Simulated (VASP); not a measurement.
## Ho4S: single point with PBE

Crystal: Ho4S.

```
CELL_PARAMETERS angstrom
3.65442 0.00000 0.00000
-1.82721 3.16482 0.00000
0.00000 0.00000 11.91379
ATOMIC_POSITIONS crystal
Ho 0.33333 0.66667 0.85638
Ho 0.33333 0.66667 0.38462
Ho 0.66667 0.33333 0.14362
Ho 0.66667 0.33333 0.61538
S 0.00000 0.00000 0.00000
```

The cell was generated, and may not be a known phase.

* Program: VASP 6.6.1
* Task: single point
* Functional: PBE
* Potentials or basis: VASP PAW PBE potentials, release 64 (Ho_3, S), 4f in core
* Cutoff: 500 eV
* k mesh: 5 × 5 × 2
* Occupations: gaussian, width 0.2 eV
* Spin: no spin polarisation

```yaml
Pressure: 0.9 GPa
Largest_force: 0.064 eV/Å
Band_gap_on_the_k_mesh: zero (bands 21 and 22 overlap by 0.79 eV)
```

Forces on the atoms (eV/Å):
```
Ho   0.000  0.000 -0.064
Ho   0.000  0.000 -0.014
Ho   0.000  0.000  0.064
Ho   0.000  0.000  0.014
S    0.000  0.000  0.000
```

Levels at points of the mesh, in eV from the Fermi level:
```
           k point  band 18  band 19  band 20  band 21  band 22  band 23  band 24  band 25
(0.00, 0.00, 0.00)    -2.90    -1.90    -0.24     0.58     1.30     1.30     1.80     1.80
(0.00, 0.00, 0.50)    -3.34    -1.68    -0.13     0.74     1.33     1.36     1.36     1.67
```

Wall time 66 s on 1 thread of Intel(R) Xeon(R) Platinum 8175M CPU @ 2.50GHz (Skylake/Cascade Lake) (shared host), peak memory 0.26 GiB.

Caveat: the k points lie up to 0.40 Å⁻¹ apart, too coarse for converged energies and pressures of a metal; spin-orbit coupling is left out, which moves the levels of the heavy elements; the 4f electrons are frozen in the core, so they carry no moment and show no levels; the run has no spin polarisation. With open d or f shells a metallic result of PBE can be an artefact of self-interaction; +U or a hybrid may open a gap.
